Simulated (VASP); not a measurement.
Here is a VASP 6.6.1 calculation.

File INCAR:

```
SYSTEM = Ni
ALGO = Normal ; EDIFF = 1E-7
ENCUT = 520 ; GGA = PE
ISIF = 2 ; ISMEAR = -1
ISPIN = 2 ; LASPH = .True.
LCHARG = .True. ; LELF = .True.
LMAXMIX = 4 ; LORBIT = 11
LREAL = .False. ; LVHAR = .True.
LWAVE = .False. ; MAGMOM = 1
NBANDS = 15 ; NELM = 150
PREC = Accurate ; SIGMA = 0.08
```

File KPOINTS:

```
k-points
0
Gamma
  20 20 20
  0 0 0
```

File POSCAR:

```
Ni
1.0
    0.0000000000      1.6412253035      1.6412253035
    1.6412253035      0.0000000000      1.6412253035
    1.6412253035      1.6412253035      0.0000000000
Ni
1
Direct
    0.0000000000      0.0000000000      0.0000000000
```

Potentials or basis: VASP PAW PBE potentials, release 64 (Ni).

Launch:

```console
$ cat potpaw_PBE.64/Ni/POTCAR > POTCAR
$ mpirun -np 1 vasp_std > vasp.out
```

Q: Estimate the net moment.

A: 0.57 μB per cell.

Q: What does it give for the pressure?

A: 67.9 GPa.

Q: Estimate the site moments.

A: Ni +0.56 μB.

Caveat: the cell stands under pressure.

Run time: the PBE single point behind this took 57 s (wall time) on one MPI rank of Intel Xeon Platinum 8488C (Sapphire Rapids). The host was shared, so the time is rough.
